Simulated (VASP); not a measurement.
# GaN (P6_3mc) in VASP: further runs

The runs below take GaN through relaxation of shape and atoms at fixed volume, with PBE.

Program: VASP 6.6.1. These are calculated values, not measurements. Logs are shortened: lines on timing, memory, paths and dates and some standing lists are left out, and cuts for length are marked.

### 1 The cell of the first run

The structure is hexagonal, space group P6_3mc (No. 186). The conventional cell has a = 3.282 Å, b = 3.282 Å, c = 5.346 Å, α = 90.00°, β = 90.00°, γ = 120.00°. Within 2.7 Å of Ga (site symmetry 3m) lie 4 N at 2.01 Å. Within 2.7 Å of N (site symmetry 3m) lie 4 Ga at 2.01 Å.

### 2 Relaxation of shape and atoms at fixed volume, PBE (12.46 Å³/atom)

The input, INCAR:

```
SYSTEM = GaN
PREC = Accurate
ENCUT = 600
EDIFF = 1E-7
ISMEAR = 0
SIGMA = 0.02
LREAL = .False.
LASPH = .True.
NELM = 60
ALGO = Normal
ISIF = 4
LWAVE = .False.
LCHARG = .False.
GGA = PE
IBRION = 2
NSW = 50
EDIFFG = -0.01
```

The input, KPOINTS:

```
Automatic mesh
0
Gamma
  12 12 6
  0 0 0
```

The input, POSCAR:

```
GaN
1.0
    3.2815513783      0.0000000000      0.0000000000
   -1.6407756892      2.8419068575      0.0000000000
    0.0000000000      0.0000000000      5.3458610794
Ga N
2 2
Direct
    0.3333333333      0.6666666667     -0.0008683129
    0.6666666667      0.3333333333      0.4991316871
    0.3333333333      0.6666666667      0.3758683129
    0.6666666667      0.3333333333      0.8758683129
```

Potentials or basis: VASP PAW PBE potentials, release 64 (Ga_d, N).

The run is started by

```sh
$ cat potpaw_PBE.64/Ga_d/POTCAR potpaw_PBE.64/N/POTCAR > POTCAR
$ mpirun -np 1 vasp_std > vasp.out
```

OUTCAR:

```text
SYSTEM = GaN
   PREC = Accurate
   ENCUT = 600
   EDIFF = 1E-7
   ISMEAR = 0
   LREAL = .False.
   LASPH = .True.
   NELM = 60
   ISIF = 4
   GGA = PE
   IBRION = 2
   NSW = 50
   EDIFFG = -0.01

 ion  position               nearest neighbor table
   1  0.333  0.667  0.999-   4 2.01   4 2.01   4 2.01   3 2.01
   2  0.667  0.333  0.499-   3 2.01   3 2.01   3 2.01   4 2.01
   3  0.333  0.667  0.376-   2 2.01   2 2.01   2 2.01   1 2.01
   4  0.667  0.333  0.876-   1 2.01   1 2.01   1 2.01   2 2.01

  LATTYP: Found a hexagonal cell.
 ALAT       =     3.2815513783
 C/A-ratio  =     1.6290651778

  Lattice vectors:

 A1 = (   3.2815513783,   0.0000000000,   0.0000000000)
 A2 = (  -1.6407756892,   2.8419068575,   0.0000000000)
 A3 = (   0.0000000000,   0.0000000000,   5.3458610794)

Analysis of symmetry for initial positions (statically):
=====================================================================
 Subroutine PRICEL returns:
 Original cell was already a primitive cell.

 Routine SETGRP: Setting up the symmetry group for a
 hexagonal supercell.

 Subroutine GETGRP returns: Found 12 space group operations
 (whereof  6 operations were pure point group operations)
 out of a pool of 24 trial point group operations.

The static configuration has the point symmetry C_3v.
 The point group associated with its full space group is C_6v.

Analysis of symmetry for dynamics (positions and initial velocities):
=====================================================================
 Subroutine PRICEL returns:
 Original cell was already a primitive cell.

 Routine SETGRP: Setting up the symmetry group for a
 hexagonal supercell.

 Subroutine GETGRP returns: Found 12 space group operations
 (whereof  6 operations were pure point group operations)
 out of a pool of 24 trial point group operations.

The dynamic configuration has the point symmetry C_3v.
 The point group associated with its full space group is C_6v.

 Subroutine INISYM returns: Found 12 space group operations
 (whereof  6 operations are pure point group operations),
 and found     1 'primitive' translations

----------------------------------------------------------------------------------------

                                     Primitive cell

  volume of cell :      49.8548

  direct lattice vectors                    reciprocal lattice vectors
     3.281551378  0.000000000  0.000000000     0.304733915  0.175938208  0.000000000
    -1.640775689  2.841906858  0.000000000     0.000000000  0.351876416  0.000000000
     0.000000000  0.000000000  5.345861079     0.000000000  0.000000000  0.187060604

  length of vectors
     3.281551378  3.281551378  5.345861079     0.351876416  0.351876416  0.187060604

  position of ions in fractional coordinates (direct lattice)
     0.333333333  0.666666667  0.999131687
     0.666666667  0.333333333  0.499131687
     0.333333333  0.666666667  0.375868313
     0.666666667  0.333333333  0.875868313

  ion indices of the primitive-cell ions
   primitive index   ion index
                 1           1
                 2           2
                 3           3
                 4           4

----------------------------------------------------------------------------------------

 KPOINTS: Automatic mesh

Automatic generation of k-mesh.
 Grid dimensions read from file:
 generate k-points for:   12   12    6

 Generating k-lattice:

  Cartesian coordinates                     Fractional coordinates (reciprocal lattice)
     0.025394493  0.014661517  0.000000000     0.083333333 -0.000000000  0.000000000
     0.000000000  0.029323035  0.000000000     0.000000000  0.083333333  0.000000000
     0.000000000  0.000000000  0.031176767     0.000000000  0.000000000  0.166666667

  Length of vectors
     0.029323035  0.029323035  0.031176767

  Shift w.r.t. Gamma in fractional coordinates (k-lattice)
     0.000000000  0.000000000  0.000000000

 Subroutine IBZKPT returns following result:
 ===========================================

 Found     76 irreducible k-points:

 Following reciprocal coordinates:
            Coordinates               Weight
  0.000000  0.000000  0.000000      1.000000
  0.083333  0.000000  0.000000      6.000000
  0.166667  0.000000  0.000000      6.000000
  0.250000  0.000000  0.000000      6.000000
  0.333333  0.000000  0.000000      6.000000
  0.416667  0.000000  0.000000      6.000000
[... 16 lines left out ...]
  0.250000  0.000000  0.166667     12.000000
  0.333333  0.000000  0.166667     12.000000
 [... further k-points ...]
   k-points           NKPTS =     76   k-points in BZ     NKDIM =     76   number of bands    NBANDS=     22
   number of dos      NEDOS =    301   number of ions     NIONS =      4
   total plane-waves  NPLWV =  37632
   dimension x,y,z NGX =    28 NGY =   28 NGZ =   48
   dimension x,y,z NGXF=    56 NGYF=   56 NGZF=   96
   ions per type =               2   2
   NGX,Y,Z   is equivalent  to a cutoff of  14.19, 14.19, 14.93 a.u.
   NGXF,Y,Z  is equivalent  to a cutoff of  28.37, 28.37, 29.85 a.u.
 SYSTEM =  GaN
   PREC   = accura    normal or accurate (medium, high low for compatibility)
   ISTART =      0    job   : 0-new  1-cont  2-samecut
   ICHARG =      2    charge: 1-file 2-atom 10-const
   ISPIN  =      1    spin polarized calculation?
   LNONCOLLINEAR =      F non collinear calculations
   LSORBIT =      F    spin-orbit coupling
   LASPH  =      T    aspherical Exc in radial PAW
   ENCUT  =  600.0 eV  44.10 Ry    6.64 a.u.   6.55  6.55 10.68*2*pi/ulx,y,z
   NELM   =     60;   NELMIN=  2; NELMDL= -5     # of ELM steps
   EDIFF  = 0.1E-06   stopping-criterion for ELM
   LREAL  =      F    real-space projection
   EDIFFG = -.1E-01   stopping-criterion for IOM
   NSW    =     50    number of steps for IOM
   IBRION =      2    ionic relax: 0-MD 1-quasi-New 2-CG
   NFREE  =      1    steps in history (QN), initial steepest desc. (CG)
   ISIF   =      4    stress and relaxation
   ISYM   =      2    0-nonsym 1-usesym 2-fastsym
   POTIM  = 0.5000    time-step for ionic-motion
   TEBEG  =    0.0;   TEEND  =   0.0 temperature during run
   PSTRESS=    0.0 pullay stress
   NELECT =      36.0000    total number of electrons
   NUPDOWN=      -1.0000    fix difference up-down
   EMIN   =  10.00;   EMAX   =-10.00  energy-range for DOS
   EFERMI =   0.00;   METHOD = LEGACY
   ISMEAR =     0;   SIGMA  =   0.02  broadening in eV -4-tet -1-fermi 0-gaus
   EFERMI_NEDOS =   21; number of points for ismear=-14 and -15
   IALGO  =     38    algorithm
   IMIX   =      4    mixing-type and parameters
     AMIX     =   0.40;   BMIX     =  1.00
     AMIX_MAG =   1.60;   BMIX_MAG =  1.00
  volume/ion in A,a.u.               =      12.46        84.11
  Fermi-wavevector in a.u.,A,eV,Ry     =   1.468724  2.775485 29.349797  2.157149
  Thomas-Fermi vector in A             =   2.584187
   LORBIT       =      0    0 simple, 1 ext, 2 COOP (PROOUT), +10 PAW based schemes
   GGA     = PE    functional components
   LHFCALC =     F    Hartree Fock is set to
   AEXX    =    0.0000 exact exchange contribution
   IVDW    =     0    specifies the selected vdW correction
   LEPSILON=     F    determine dielectric tensor
   LRPA    =     F    only Hartree local field effects (RPA)
 conjugate gradient relaxation of ions
 non-spin polarized calculation
 Gauss-broadening in eV      SIGMA  =   0.02
  energy-cutoff  :      600.00
  volume of cell :       49.85
 maximum number of plane-waves:      1707
 NGX is ok and might be reduce to    28

 number of electron      35.9999995 magnetization

 Free energy of the ion-electron system (eV)
  ---------------------------------------------------
  ext. energy  EPLUGINS =         0.00000000
  ---------------------------------------------------
  free energy    TOTEN  =       -24.25282384 eV

  energy without entropy =      -24.25282384  energy(sigma->0) =      -24.25282384

 E-fermi :   4.4969     XC(G=0): -11.2101

 val. band max:        4.4146436252   @ k =   0.0000   0.0000   0.0000
 cond. band min:       5.7415617766   @ k =   0.0000   0.0000   0.0000
 fundamental gap:      1.3269181513
 Fermi energy:         4.4969040382

 k-point     1 :       0.0000    0.0000    0.0000
  band No.  band energies     occupation
      1     -10.8575      2.00000
      2     -10.2331      2.00000
      3      -8.9890      2.00000
      4      -8.9762      2.00000
      5      -8.9762      2.00000
      6      -8.9301      2.00000
[... 14 lines left out ...]
     21      13.1003      0.00000
     22      13.8110      0.00000

 k-point     2 :       0.0833    0.0000    0.0000
  band No.  band energies     occupation
      1     -10.8021      2.00000
      2     -10.2215      2.00000
      3      -8.9836      2.00000
      4      -8.9684      2.00000
      5      -8.9499      2.00000
      6      -8.9236      2.00000
[... 14 lines left out ...]
     21      12.9540      0.00000
     22      13.3430      0.00000

 k-point     3 :       0.1667    0.0000    0.0000
  band No.  band energies     occupation
      1     -10.6562      2.00000
      2     -10.1939      2.00000
      3      -8.9647      2.00000
      4      -8.9495      2.00000
      5      -8.9079      2.00000
      6      -8.8909      2.00000
[... 14 lines left out ...]
     21      12.1803      0.00000
     22      12.9172      0.00000

 k-point     4 :       0.2500    0.0000    0.0000
  band No.  band energies     occupation
      1     -10.4780      2.00000
      2     -10.1651      2.00000
      3      -8.9452      2.00000
      4      -8.9310      2.00000
      5      -8.8768      2.00000
      6      -8.8522      2.00000
[... 14 lines left out ...]
     21      11.4430      0.00000
     22      12.5090      0.00000

 k-point     5 :       0.3333    0.0000    0.0000
  band No.  band energies     occupation
      1     -10.3357      2.00000
      2     -10.1452      2.00000
      3      -8.9339      2.00000
      4      -8.9218      2.00000
      5      -8.8547      2.00000
      6      -8.8151      2.00000
[... 417 lines left out ...]
 k-point    22 :       0.1667    0.0000    0.1667
  band No.  band energies     occupation
      1     -10.6020      2.00000
      2     -10.2022      2.00000
      3      -8.9615      2.00000
      4      -8.9470      2.00000
      5      -8.9129      2.00000
      6      -8.8960      2.00000
[... 14 lines left out ...]
     21      12.0741      0.00000
     22      12.6654      0.00000

 k-point    23 :       0.2500    0.0000    0.1667
  band No.  band energies     occupation
      1     -10.4374      2.00000
      2     -10.1686      2.00000
      3      -8.9450      2.00000
      4      -8.9261      2.00000
      5      -8.8867      2.00000
      6      -8.8577      2.00000
[... 14 lines left out ...]
     21      11.3891      0.00000
     22      12.2898      0.00000

 k-point    24 :       0.3333    0.0000    0.1667
  band No.  band energies     occupation
      1     -10.3083      2.00000
      2     -10.1451      2.00000
      3      -8.9368      2.00000
      4      -8.9142      2.00000
      5      -8.8659      2.00000
      6      -8.8211      2.00000
[... 14 lines left out ...]
     21      11.0493      0.00000
     22      12.1083      0.00000

 [... further k-points ...]
[... 5 lines left out ...]
  --------------------------------------------------------------------------------------
  -------------------------------------------------------------------------------------
  Total       -2.7504808     -2.7504808     -2.7151320      0.0000000      0.0000000      0.0000000
  in kB      -88.3919031    -88.3919031    -87.2559020      0.0000000      0.0000000      0.0000000
  external PRESSURE =     -88.0132361 kB  Pullay stress =       0.0000000 kB

 VOLUME and BASIS-vectors are now :
 -----------------------------------------------------------------------------
  energy-cutoff  :      600.00
  volume of cell :       49.85
      direct lattice vectors                 reciprocal lattice vectors
     3.281551378  0.000000000  0.000000000     0.304733915  0.175938208  0.000000000
    -1.640775689  2.841906858  0.000000000     0.000000000  0.351876416  0.000000000
     0.000000000  0.000000000  5.345861079     0.000000000  0.000000000  0.187060604

 POSITION                                       TOTAL-FORCE (eV/Angst)
 -----------------------------------------------------------------------------------
     -0.00000      1.89460      5.34122        -0.000000      0.000000     -0.008759
      1.64078      0.94730      2.66829         0.000000     -0.000000     -0.008759
     -0.00000      1.89460      2.00934         0.000000     -0.000000      0.008759
      1.64078      0.94730      4.68227         0.000000      0.000000      0.008759
 -----------------------------------------------------------------------------------
    total drift:                               -0.000000     -0.000000     -0.000073

  FREE ENERGIE OF THE ION-ELECTRON SYSTEM (eV)
  ---------------------------------------------------
  free  energy   TOTEN  =       -24.2528238392 eV

  energy  without entropy=      -24.2528238392  energy(sigma->0) =      -24.25282384

 reached required accuracy - stopping structural energy minimisation
```

Run time: 91 s. Hardware: 1 thread of AMD EPYC 9R45 (Zen 5), shared host; peak memory 0.21 GiB.

Results:

* Free energy: -24.2528 eV
* Pressure after relaxing: -8.8 GPa
* Largest force after relaxing: 0.009 eV/Å
* Band gap on the k mesh: 1.33 eV

Forces on the atoms (eV/Å):
```
Ga   0.000  0.000 -0.009
Ga   0.000  0.000 -0.009
N    0.000  0.000  0.009
N    0.000  0.000  0.009
```

Stress tensor (GPa, compression positive):
```
-8.84  0.00  0.00
 0.00 -8.84  0.00
 0.00  0.00 -8.73
```

Final structure:
```xyz
4
Lattice="3.2816 0.0000 0.0000 -1.6408 2.8419 0.0000 0.0000 0.0000 5.3459" Properties=species:S:1:pos:R:3 pbc="T T T"
Ga    0.0000    1.8946    5.3412
Ga    1.6408    0.9473    2.6683
N     0.0000    1.8946    2.0093
N     1.6408    0.9473    4.6823
```

Caveat: the relaxation stopped at its first step, so nothing moved.

### 3 Relaxation of shape and atoms at fixed volume, PBE (12.93 Å³/atom)

This run uses another cell than the first one, of 12.93 Å³/atom.

The input, INCAR:

```
PREC     = Accurate       # precision mode
ENCUT    = 600            # plane-wave cutoff, eV
EDIFF    = 1E-6           # SCF threshold, eV
ISMEAR   = 0              # smearing method
SIGMA    = 0.02           # smearing width, eV
LREAL    = False          # projectors in reciprocal space
LASPH    = True           # aspherical terms in the spheres
NELM     = 60             # most SCF steps
ALGO     = Normal         # electronic algorithm
ISIF     = 4              # what is computed and relaxed
LWAVE    = False          # write WAVECAR
LCHARG   = False          # write CHGCAR
GGA      = PE             # functional
IBRION   = 2              # ionic algorithm
NSW      = 50             # ionic steps
EDIFFG   = -0.01          # ionic threshold
```

The input, KPOINTS:

```
Automatic mesh
0
Gamma
  12 12 6
```

The input, POSCAR:

```
GaN
1.0
    3.3223201604      0.0000000000      0.0000000000
   -1.6611600802      2.8772136584      0.0000000000
    0.0000000000      0.0000000000      5.4122760825
Ga N
2 2
Direct
    0.3333333333      0.6666666667     -0.0008683129
    0.6666666667      0.3333333333      0.4991316871
    0.3333333333      0.6666666667      0.3758683129
    0.6666666667      0.3333333333      0.8758683129
```

Potentials or basis: VASP PAW PBE potentials, release 64 (Ga_d, N).

The run is started by

```sh
$ cat potpaw_PBE.64/Ga_d/POTCAR potpaw_PBE.64/N/POTCAR > POTCAR
$ mpirun -np 1 vasp_std > vasp.out
```

Wall time 1.7 min (1 thread of AMD EPYC 9R45 (Zen 5), shared host); peak memory 0.22 GiB.

Results (log left out):

```
Free energy               : -24.1254 eV
Energy gained by relaxing : 0.0 meV/atom
Ionic steps               : 2
Pressure after relaxing   : -13.2 GPa
Band gap on the k mesh    : 1.08 eV
```

Final structure:
```
Ga N
1.0
     3.32167    0.00000    0.00000
    -1.66084    2.87665    0.00000
     0.00000    0.00000    5.41439
Ga N
2 2
Direct
  0.33333 0.66667 0.99902
  0.66667 0.33333 0.49902
  0.33333 0.66667 0.37598
  0.66667 0.33333 0.87598
```

Levels at points of the mesh, in eV from the valence-band top:
| k point | band 14 | band 15 | band 16 | band 17 | band 18 | band 19 | band 20 | band 21 | band 22 |
| --- | --- | --- | --- | --- | --- | --- | --- | --- | --- |
| (0.00, 0.00, 0.00) | -0.88 | -0.88 | -0.02 | 0.00 | 0.00 | 1.08 | 3.47 | 8.47 | 9.19 |
| (0.50, 0.00, 0.00) | -4.89 | -3.66 | -2.33 | -1.85 | -0.86 | 4.69 | 4.75 | 5.77 | 7.59 |
| (0.00, 0.00, 0.50) | -3.64 | -0.45 | -0.45 | -0.45 | -0.45 | 3.46 | 3.46 | 7.81 | 7.81 |
| (0.50, 0.00, 0.50) | -5.98 | -1.66 | -1.66 | -1.64 | -1.64 | 3.98 | 3.98 | 6.98 | 6.98 |
